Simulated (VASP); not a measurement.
# Lu (P6_3/mmc) in VASP: single point with PBEsol

Aim: the single point of Lu with PBEsol.

All numbers are computed with VASP 6.6.1; they aren't measurements. Logs are shortened: lines on timing, memory, paths and dates and some standing lists are left out, and cuts for length are marked.

**1. The cell of the first run**

It takes space group P6_3/mmc (No. 194, hexagonal). Conventional cell: a = 3.445 Å, b = 3.445 Å, c = 5.340 Å, α = 90.00°, β = 90.00°, γ = 120.00°. Within 4.4 Å of Lu (site symmetry -6m2) lie 12 Lu at 3.33 to 3.44 Å.

**2. Single point, PBEsol**

Input file INCAR:

```
SYSTEM = Lu
PREC = Accurate
ENCUT = 520
EDIFF = 1E-6
ISMEAR = -1
SIGMA = 0.05
LREAL = .FALSE.
LASPH = .TRUE.
NELM = 100
ALGO = Normal
ISIF = 2
LWAVE = .FALSE.
LCHARG = .FALSE.
GGA = PS
NBANDS = 32
```

Input file KPOINTS:

```
Automatic mesh
0
G
  10 10 6
  0 0 0
```

Input file POSCAR:

```
Lu
1.0
    3.4448104717      0.0000000000      0.0000000000
   -1.7224052359      2.9832933797      0.0000000000
    0.0000000000      0.0000000000      5.3398337957
Lu
2
Direct
    0.3333333333      0.6666666667      0.2500000000
    0.6666666667      0.3333333333      0.7500000000
```

Potentials or basis: VASP PAW PBE potentials, release 64 (Lu).

Command:

```bash
cat potpaw_PBE.64/Lu/POTCAR > POTCAR
mpirun -np 1 vasp_std > vasp.out
```

OUTCAR:

```text
SYSTEM = Lu
   PREC = Accurate
   ENCUT = 520
   EDIFF = 1E-6
   ISMEAR = -1
   LREAL = .FALSE.
   LASPH = .TRUE.
   NELM = 100
   ISIF = 2
   GGA = PS

 ion  position               nearest neighbor table
   1  0.333  0.667  0.250-   2 3.33   2 3.33   2 3.33   2 3.33   2 3.33   2 3.33
   2  0.667  0.333  0.750-   1 3.33   1 3.33   1 3.33   1 3.33   1 3.33   1 3.33

  LATTYP: Found a hexagonal cell.
 ALAT       =     3.4448104717
 C/A-ratio  =     1.5501096039

  Lattice vectors:

 A1 = (   3.4448104717,   0.0000000000,   0.0000000000)
 A2 = (  -1.7224052359,   2.9832933797,   0.0000000000)
 A3 = (   0.0000000000,   0.0000000000,   5.3398337957)

Analysis of symmetry for initial positions (statically):
=====================================================================
 Subroutine PRICEL returns:
 Original cell was already a primitive cell.

 Routine SETGRP: Setting up the symmetry group for a
 hexagonal supercell.

 Subroutine GETGRP returns: Found 24 space group operations
 (whereof 12 operations were pure point group operations)
 out of a pool of 24 trial point group operations.

The static configuration has the point symmetry D_3d.
 The point group associated with its full space group is D_6h.

Analysis of symmetry for dynamics (positions and initial velocities):
=====================================================================
 Subroutine PRICEL returns:
 Original cell was already a primitive cell.

 Routine SETGRP: Setting up the symmetry group for a
 hexagonal supercell.

 Subroutine GETGRP returns: Found 24 space group operations
 (whereof 12 operations were pure point group operations)
 out of a pool of 24 trial point group operations.

The dynamic configuration has the point symmetry D_3d.
 The point group associated with its full space group is D_6h.

 Subroutine INISYM returns: Found 24 space group operations
 (whereof 12 operations are pure point group operations),
 and found     1 'primitive' translations

----------------------------------------------------------------------------------------

                                     Primitive cell

  volume of cell :      54.8768

  direct lattice vectors                    reciprocal lattice vectors
     3.444810472  0.000000000  0.000000000     0.290291733  0.167600010  0.000000000
    -1.722405236  2.983293380  0.000000000     0.000000000  0.335200020  0.000000000
     0.000000000  0.000000000  5.339833796     0.000000000  0.000000000  0.187271746

  length of vectors
[... 72 lines left out ...]
 SYSTEM =  Lu
   PREC   = accura    normal or accurate (medium, high low for compatibility)
   ISTART =      0    job   : 0-new  1-cont  2-samecut
   ICHARG =      2    charge: 1-file 2-atom 10-const
   ISPIN  =      1    spin polarized calculation?
   LNONCOLLINEAR =      F non collinear calculations
   LSORBIT =      F    spin-orbit coupling
   LASPH  =      T    aspherical Exc in radial PAW
   ENCUT  =  520.0 eV  38.22 Ry    6.18 a.u.   6.41  6.41  9.93*2*pi/ulx,y,z
   NELM   =    100;   NELMIN=  2; NELMDL= -5     # of ELM steps
   EDIFF  = 0.1E-05   stopping-criterion for ELM
   LREAL  =      F    real-space projection
[... 7 lines left out ...]
   TEBEG  =    0.0;   TEEND  =   0.0 temperature during run
   PSTRESS=    0.0 pullay stress
   NELECT =      50.0000    total number of electrons
   NUPDOWN=      -1.0000    fix difference up-down
   EMIN   =  10.00;   EMAX   =-10.00  energy-range for DOS
   EFERMI =   0.00;   METHOD = LEGACY
   ISMEAR =    -1;   SIGMA  =   0.05  broadening in eV -4-tet -1-fermi 0-gaus
   EFERMI_NEDOS =   21; number of points for ismear=-14 and -15
   IALGO  =     38    algorithm
   IMIX   =      4    mixing-type and parameters
     AMIX     =   0.40;   BMIX     =  1.00
     AMIX_MAG =   1.60;   BMIX_MAG =  1.00
  volume/ion in A,a.u.               =      27.44       185.16
  Fermi-wavevector in a.u.,A,eV,Ry     =   1.587091  2.999167 34.271140  2.518858
  Thomas-Fermi vector in A             =   2.686302
   LORBIT       =      0    0 simple, 1 ext, 2 COOP (PROOUT), +10 PAW based schemes
   GGA     = PS    functional components
   LHFCALC =     F    Hartree Fock is set to
   AEXX    =    0.0000 exact exchange contribution
   IVDW    =     0    specifies the selected vdW correction
   LEPSILON=     F    determine dielectric tensor
   LRPA    =     F    only Hartree local field effects (RPA)
 non-spin polarized calculation
  energy-cutoff  :      520.00
  volume of cell :       54.88
 maximum number of plane-waves:      1494
 NGX is ok and might be reduce to    28

 number of electron      50.0000015 magnetization

 Free energy of the ion-electron system (eV)
  ---------------------------------------------------
  ext. energy  EPLUGINS =         0.00000000
  ---------------------------------------------------
  free energy    TOTEN  =        -9.91845373 eV

  energy without entropy =       -9.89670537  energy(sigma->0) =       -9.90757955

 E-fermi :   2.2911     XC(G=0): -11.0664

 val. band max:        2.2715844317   @ k =   0.2000   0.1000   0.3333
 cond. band min:       2.3533046754   @ k =   0.3000   0.1000   0.1667
 fundamental gap:      0.0817202437
 Fermi energy:         2.2911117573

 k-point     1 :       0.0000    0.0000    0.0000
  band No.  band energies     occupation
      1     -53.7393      2.00000
      2     -53.6905      2.00000
      3     -24.7631      2.00000
      4     -24.2354      2.00000
      5     -24.2354      2.00000
      6     -24.1283      2.00000
[... 829 lines left out ...]
     31       8.4084      0.00000
     32       8.6640      0.00000

 [... further k-points ...]

------------------------ aborting loop because EDIFF is reached ----------------------------------------

  FORCE on cell =-STRESS in cart. coord.  units (eV):
  Direction    XX          YY          ZZ          XY          YZ          ZX
  --------------------------------------------------------------------------------------
  -------------------------------------------------------------------------------------
  Total        0.0400836      0.0400836      0.0370627     -0.0000000      0.0000000      0.0000000
  in kB        1.1702749      1.1702749      1.0820795     -0.0000000      0.0000000      0.0000000
  external PRESSURE =       1.1408764 kB  Pullay stress =       0.0000000 kB

 VOLUME and BASIS-vectors are now :
 -----------------------------------------------------------------------------
  energy-cutoff  :      520.00
  volume of cell :       54.88
      direct lattice vectors                 reciprocal lattice vectors
     3.444810472  0.000000000  0.000000000     0.290291733  0.167600010  0.000000000
    -1.722405236  2.983293380  0.000000000     0.000000000  0.335200020  0.000000000
     0.000000000  0.000000000  5.339833796     0.000000000  0.000000000  0.187271746

 POSITION                                       TOTAL-FORCE (eV/Angst)
 -----------------------------------------------------------------------------------
     -0.00000      1.98886      1.33496        -0.000000     -0.000000      0.000000
      1.72241      0.99443      4.00488         0.000000      0.000000      0.000000
 -----------------------------------------------------------------------------------
    total drift:                               -0.000000      0.000000     -0.000000

  FREE ENERGIE OF THE ION-ELECTRON SYSTEM (eV)
  ---------------------------------------------------
  free  energy   TOTEN  =        -9.9184537294 eV

  energy  without entropy=       -9.8967053654  energy(sigma->0) =       -9.90757955
```

OSZICAR:

```text
N       E                     dE             d eps       ncg     rms          rms(c)
DAV:   1     0.236445403296E+03    0.23645E+03   -0.19332E+04  5184   0.514E+03
DAV:   2     0.185575964130E+02   -0.21789E+03   -0.20900E+03  3984   0.550E+02
DAV:   3    -0.776433375016E+01   -0.26322E+02   -0.25857E+02  5216   0.115E+02
DAV:   4    -0.100702187359E+02   -0.23059E+01   -0.22928E+01  5440   0.240E+01
DAV:   5    -0.101331705206E+02   -0.62952E-01   -0.62932E-01  5480   0.421E+00    0.488E+00
DAV:   6    -0.995380148243E+01    0.17937E+00   -0.58903E-01  5520   0.107E+01    0.214E+00
DAV:   7    -0.992167649809E+01    0.32125E-01   -0.98863E-02  5064   0.189E+00    0.499E-01
DAV:   8    -0.991818928890E+01    0.34872E-02   -0.16629E-02  5768   0.918E-01    0.156E-01
DAV:   9    -0.991848306395E+01   -0.29378E-03   -0.21748E-03  4688   0.333E-01    0.173E-01
DAV:  10    -0.991845520062E+01    0.27863E-04   -0.43553E-04  5448   0.196E-01    0.159E-02
DAV:  11    -0.991845415783E+01    0.10428E-05   -0.21984E-05  5128   0.320E-02    0.398E-03
DAV:  12    -0.991845372943E+01    0.42840E-06   -0.17648E-06  3408   0.114E-02
   1 F= -.99184537E+01 E0= -.99075795E+01  d E =-.217484E-01
```

stdout:

```text
POSCAR found type information on POSCAR Lu
 POSCAR found :  1 types and       2 ions
 scaLAPACK will be used
 -----------------------------------------------------------------------------
|                                                                             |
|                                                                             |
|     You enforced a specific xc type in the INCAR file but a different       |
|     I HOPE YOU KNOW WHAT YOU ARE DOING!                                     |
|                                                                             |
 -----------------------------------------------------------------------------

 LDA part: xc-table for (Slater+PW92), standard interpolation
 POSCAR, INCAR and KPOINTS ok, starting setup
 FFT: planning ... GRIDC
 FFT: planning ... GRID_SOFT
 FFT: planning ... GRID
 WAVECAR not read
 entering main loop
```

Wall time 65 s (1 thread of Intel Xeon Platinum 8488C (Sapphire Rapids), shared host); peak memory 0.22 GiB.

What came out:

```yaml
Free_energy: -9.9185 eV
Pressure: 0.1 GPa
Band_gap_on_the_k_mesh: zero (bands 25 and 26 overlap by 1.92 eV)
```

Caveat: the PAW data sets were made with another functional, which shifts forces and pressure a little; spin-orbit coupling is left out, which moves the levels of the heavy elements.

The gap in the log of VASP goes by the Fermi energy; the results here count the filled bands.